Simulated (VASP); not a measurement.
Write the native input for VASP 6.6.1 that does the following.

| Item | Value |
| --- | --- |
| Task | single point |
| Functional | PBE |
| Potentials or basis | VASP PAW PBE potentials, release 64 (Ti_sv, Ni, S) |
| Cutoff | 520 eV |
| k mesh | 4 × 6 × 4 |
| Occupations | gaussian, width 0.1 eV |
| Spin | no spin polarisation |
| Dipole correction | no |
| Further INCAR settings | ALGO = Normal; EDIFF = 1e-07; NBANDS = 44 |

The structure of TiNiS2 lies in POSCAR:

```
TiNiS2
1.0
    5.9815066810      0.0000000000     -0.0182292398
    0.0000000000      3.3265898377      0.0000000000
   -1.2478534524      0.0000000000      6.1312894737
Ti Ni S
2 2 4
Direct
    0.6574943914      0.5000000000      0.9892564453
    0.1764284220      0.0000000000      0.0113509357
    0.7590287687      0.5000000000      0.4335140094
    0.0882979867      0.0000000000      0.5426189321
    0.5563408007      0.0000000000      0.2481437443
    0.0474903703      0.5000000000      0.2537954927
    0.4328218260      0.0000000000      0.7535911938
    0.9487641010      0.5000000000      0.7677292468
```

One way to write it, as run:

INCAR

```
SYSTEM = TiNiS2
PREC     = Accurate       ! precision mode
ENCUT    = 520            ! plane-wave cutoff, eV
EDIFF    = 1E-7           ! SCF threshold, eV
ISMEAR   = 0              ! smearing method
SIGMA    = 0.1            ! smearing width, eV
LREAL    = .FALSE.        ! projectors in reciprocal space
LASPH    = .TRUE.         ! aspherical terms in the spheres
NELM     = 100            ! most SCF steps
ALGO     = Normal         ! electronic algorithm
ISIF     = 2              ! what is computed and relaxed
LWAVE    = .FALSE.        ! write WAVECAR
LCHARG   = .TRUE.         ! write CHGCAR
GGA      = PE             ! functional
LELF     = .TRUE.         ! ELF
LVHAR    = .TRUE.       
NBANDS   = 44             ! bands
```

KPOINTS

```
regular mesh
0
G
  4 6 4
  0 0 0
```

Potentials or basis: VASP PAW PBE potentials, release 64 (Ti_sv, Ni, S).

Launch:

```console
$ cat potpaw_PBE.64/Ti_sv/POTCAR potpaw_PBE.64/Ni/POTCAR potpaw_PBE.64/S/POTCAR > POTCAR
$ mpirun -np 1 vasp_std > vasp.out
```

It gave:

* Pressure: 0.1 GPa
* Largest force: 0.026 eV/Å
* Band gap on the k mesh: zero (bands 34 and 35 overlap by 0.44 eV)

Caveat: the run has no spin polarisation.

Wall time 2.3 min on 1 thread of Intel(R) Xeon(R) 6975P-C (Granite Rapids), with other jobs on the host, peak memory 0.34 GiB.
